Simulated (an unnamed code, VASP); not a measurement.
**One calculation of BaS, two programs**

```
CELL_PARAMETERS angstrom
5.38186 0.00000 0.00000
-2.69093 4.66082 0.00000
0.00000 0.00000 6.38332
ATOMIC_POSITIONS crystal
Ba 0.33333 0.66667 0.93750
Ba 0.66667 0.33333 0.43750
S 0.33333 0.66667 0.43750
S 0.66667 0.33333 0.93750
```

Alike in both runs: task single point; functional PBE; k mesh 6 × 6 × 4; no spin polarisation.

```csv
,VASP,unnamed code
version,VASP 6.6.1,unnamed code
potentials or method,"VASP PAW PBE potentials, release 64 (Ba_sv, S)","plane waves, PAW"
plane-wave cutoff (eV),520,420
occupations,"gaussian, width 0.01 eV",fixed
valence electrons in the cell,32,32
```

The unnamed code gave:

```
gap on the k mesh at the Fermi level (eV)                     : 2.56
pressure (GPa)                                                : 0.0
traceless stress, the component that is largest in VASP (GPa) : 0.00
```

Task: What did VASP give for the same quantities?

Result: gap on the k mesh at the Fermi level (eV): 2.47; pressure (GPa): 0.5; traceless stress, the component that is largest in VASP (GPa): 0.07.

The unnamed code's warnings: structure snapped to symmetry.

Spin-orbit coupling is off throughout.

How long it took:

|  | VASP | unnamed code |
| --- | --- | --- |
| wall time | not given | 2.5 s |
| run on | 1 core | 2 threads |
| processor | Intel Xeon 8259CL | Arm Neoverse V1 |
| launch command | `mpirun -np 1 vasp_std > vasp.out` | `dft run input.yaml --threads 2 --pin off --max-ram 2764MiB --backend cpu --events-out ev --progress --plain --runs-dir out` |

Each run was timed once on a host shared with other jobs, which can slow it. A time includes anything else that the run computed. The unnamed code was a development build. These times show the scale of the cost.
